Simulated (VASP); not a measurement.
Here is a VASP 6.6.1 calculation.

File INCAR:

```
SYSTEM = Li2O
PREC     = Accurate       ! precision mode
ENCUT    = 750            ! plane-wave cutoff, eV
EDIFF    = 1E-6           ! SCF threshold, eV
ISMEAR   = 0              ! smearing method
SIGMA    = 0.05           ! smearing width, eV
LREAL    = .False.        ! projectors in reciprocal space
LASPH    = .True.         ! aspherical terms in the spheres
NELM     = 120            ! most SCF steps
ALGO     = Normal         ! electronic algorithm
ISIF     = 2              ! what is computed and relaxed
LWAVE    = .False.        ! write WAVECAR
LCHARG   = .False.        ! write CHGCAR
GGA      = PS             ! functional
NBANDS   = 13             ! bands
GGA_COMPAT= .False.
```

File KPOINTS:

```
Automatic mesh
0
Gamma
  8 8 8
  0 0 0
```

The input POSCAR:

```
Li2O
1.0
    0.0000000000      2.3095000000      2.3095000000
    2.3095000000      0.0000000000      2.3095000000
    2.3095000000      2.3095000000      0.0000000000
Li O
2 1
Direct
    0.2500000000      0.2500000000      0.2500000000
    0.7500000000      0.7500000000      0.7500000000
    0.0243559212      0.0243559212     -0.0243559212
```

Potentials or basis: VASP PAW PBE potentials, release 64 (Li_sv, O).

Command:

```bash
$ cat potpaw_PBE.64/Li_sv/POTCAR potpaw_PBE.64/O/POTCAR > POTCAR
$ mpirun -np 1 vasp_std > vasp.out
```

(1) Estimate the largest force.

(2) Estimate the pressure.

## Answers

(1) 0.569 eV/Å.

(2) -1.3 GPa.

Caveat: the cell differs from its parent crystal (all O atoms moved +0.113 Å, as atom 3 along Cartesian [0 0 1]); the PAW data sets were made with another functional, which shifts forces and pressure a little.

Timing: the PBEsol single point behind this (3 atoms in its input) took 50 s on one MPI rank of Intel Xeon 8259CL. The host was shared with other jobs, which can slow a run.
